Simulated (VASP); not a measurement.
A run of VASP 6.6.1 is set up as follows.

File INCAR:

```
SYSTEM = Mg2O5
PREC = Accurate ; ENCUT = 600
EDIFF = 1E-6 ; ISMEAR = 0
SIGMA = 0.2 ; LREAL = .False.
LASPH = .True. ; NELM = 120
ALGO = Normal ; ISIF = 2
LWAVE = .False. ; LCHARG = .False.
GGA = PE ; NBANDS = 26
GGA_COMPAT = .False.
```

File KPOINTS:

```
regular mesh
0
Gamma
  4 4 4
  0 0 0
```

POSCAR

```
Mg2O5
1.0
    4.3739478430      0.0000000000      0.0000000000
   -2.1869739215      3.7879499469      0.0000000000
    0.0000000000      0.0000000000      5.1386982861
Mg O
2 5
Direct
    0.3333333333      0.6666666667      0.5313373131
    0.6666666667      0.3333333333      0.5313373131
    0.3333333333      0.6666666667      0.1553899137
    0.6666666667      0.3333333333      0.1553899137
    0.3333333333      0.6666666667      0.9072802191
    0.6666666667      0.3333333333      0.9072802191
    0.0000000000      0.0000000000      0.5313331283
```

Potentials or basis: VASP PAW PBE potentials, release 64 (Mg, O).

The run is started by

```bash
$ cat potpaw_PBE.64/Mg/POTCAR potpaw_PBE.64/O/POTCAR > POTCAR
$ mpirun -np 1 vasp_std > vasp.out
```

Q: Predict the band gap on the k mesh.

A: Zero (bands 17 and 18 overlap by 0.10 eV).

Q: What does it give for the pressure?

A: 0.3 GPa.

Q: Estimate the largest force.

A: 0.603 eV/Å.

Forces in eV/Å, atoms in the order of the input:
```
Mg   0.000  0.000  0.000
Mg   0.000  0.000  0.000
O    0.000  0.000  0.603
O    0.000  0.000  0.603
O    0.000  0.000 -0.603
O    0.000  0.000 -0.603
O    0.000  0.000  0.000
```

Caveat: the k points lie up to 0.41 Å⁻¹ apart; semilocal functionals underestimate gaps, and a narrow one can read as zero.

Time and hardware: the PBE single point behind this (7 atoms in its input) needed 54 s of wall time on one MPI rank of Intel Xeon (Emerald Rapids). The host was shared with other jobs.
